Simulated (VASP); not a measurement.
Input of a VASP 6.6.1 run:

File INCAR:

```
SYSTEM = MgZrF6
  PREC = Accurate
  ENCUT = 600
  EDIFF = 1E-7
  ISMEAR = -1
  SIGMA = 0.05
  LREAL = .False.
  LASPH = .True.
  NELM = 120
  ALGO = Normal
  ISIF = 8
  LWAVE = .False.
  LCHARG = .False.
  GGA = CA
  IBRION = 2
  NSW = 80
  EDIFFG = -0.03
  GGA_COMPAT = .False.
  NELMIN = 4
```

KPOINTS

```
regular mesh
0
Gamma
  5 5 5
  0 0 0
```

File POSCAR:

```
MgZrF6
1.0
    0.0000000000      3.9880170000      3.9880170000
    3.9880170000      0.0000000000      3.9880170000
    3.9880170000      3.9880170000      0.0000000000
Mg Zr F
1 1 6
Direct
    0.5000000000      0.5000000000      0.5000000000
    0.0000000000      0.0000000000      0.0000000000
    0.7476230000      0.2523770000      0.2523770000
    0.2523770000      0.7476230000      0.7476230000
    0.2523770000      0.7476230000      0.2523770000
    0.7476230000      0.2523770000      0.7476230000
    0.2523770000      0.2523770000      0.7476230000
    0.7476230000      0.7476230000      0.2523770000
```

Potentials or basis: VASP PAW LDA potentials, release 64 (Mg, Zr_sv, F).

The run is started by

```bash
$ cat potpaw_LDA.64/Mg/POTCAR potpaw_LDA.64/Zr_sv/POTCAR potpaw_LDA.64/F/POTCAR > POTCAR
$ mpirun -np 1 vasp_std > vasp.out
```

**Question.** Estimate the relaxed volume.

**Answer.** 15.15 Å³/atom.

**Question.** Estimate the band gap on the k mesh.

**Answer.** 7.00 eV.

**Question.** Estimate the space group after relaxing (to 0.1 Å).

**Answer.** Fm-3m (No. 225).

Forces in eV/Å, atoms in the order of the input:
```
Mg   0.000  0.000  0.000
Zr   0.000  0.000  0.000
F    0.005  0.000  0.000
F   -0.005  0.000  0.000
F    0.000  0.005  0.000
F    0.000 -0.005  0.000
F    0.000  0.000  0.005
F    0.000  0.000 -0.005
```

Caveat: an odd mesh through Γ misses points on the zone boundary, where band edges can lie.

Cost: the LDA cell relaxation behind this (8 atoms in its input) took 6.2 min on one MPI rank of Intel Xeon 8481C. The host was shared with other jobs, which can slow a run.
